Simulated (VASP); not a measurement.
A run of VASP 6.6.1:

Contents of INCAR:

```
SYSTEM = Sr2SeS
  ALGO = Normal
  EDIFF = 1E-6
  ENCUT = 520
  ISIF = 2
  ISMEAR = 0
  LASPH = .True.
  LCHARG = .False.
  LREAL = .False.
  LWAVE = .False.
  NBANDS = 24
  NELM = 100
  PREC = Accurate
  SIGMA = 0.01
```

File KPOINTS:

```
k-points
0
Gamma
  6 6 6
  0 0 0
```

The input POSCAR:

```
Sr2SeS
1.0
    1.9284403098      1.1133870017      6.2803704203
   -1.9284403098      1.1133870017      6.2803704203
    0.0000000000     -2.2267695943      6.2803712020
Sr Se S
2 1 1
Direct
    0.2468097929      0.2468097929      0.2468097929
    0.7531902071      0.7531902071      0.7531902071
    0.0000000000      0.0000000000      0.0000000000
    0.5000000000      0.5000000000      0.5000000000
```

Potentials or basis: VASP PAW LDA potentials, release 64 (Sr_sv, Se, S).

Run with:

```bash
$ cat potpaw_LDA.64/Sr_sv/POTCAR potpaw_LDA.64/Se/POTCAR potpaw_LDA.64/S/POTCAR > POTCAR
$ mpirun -np 1 vasp_std > vasp.out
```

Hardware: 1 thread of Intel(R) Xeon(R) Platinum 8259CL CPU @ 2.50GHz (Skylake/Cascade Lake), with other jobs on the host.

**Question.** How long does it take, and how much memory?

**Answer.** It took 110 s on 1 thread of Intel(R) Xeon(R) Platinum 8259CL CPU @ 2.50GHz (Skylake/Cascade Lake), on a shared host, peak memory 0.3 GiB. Counts: scf iterations 13, k points 32.
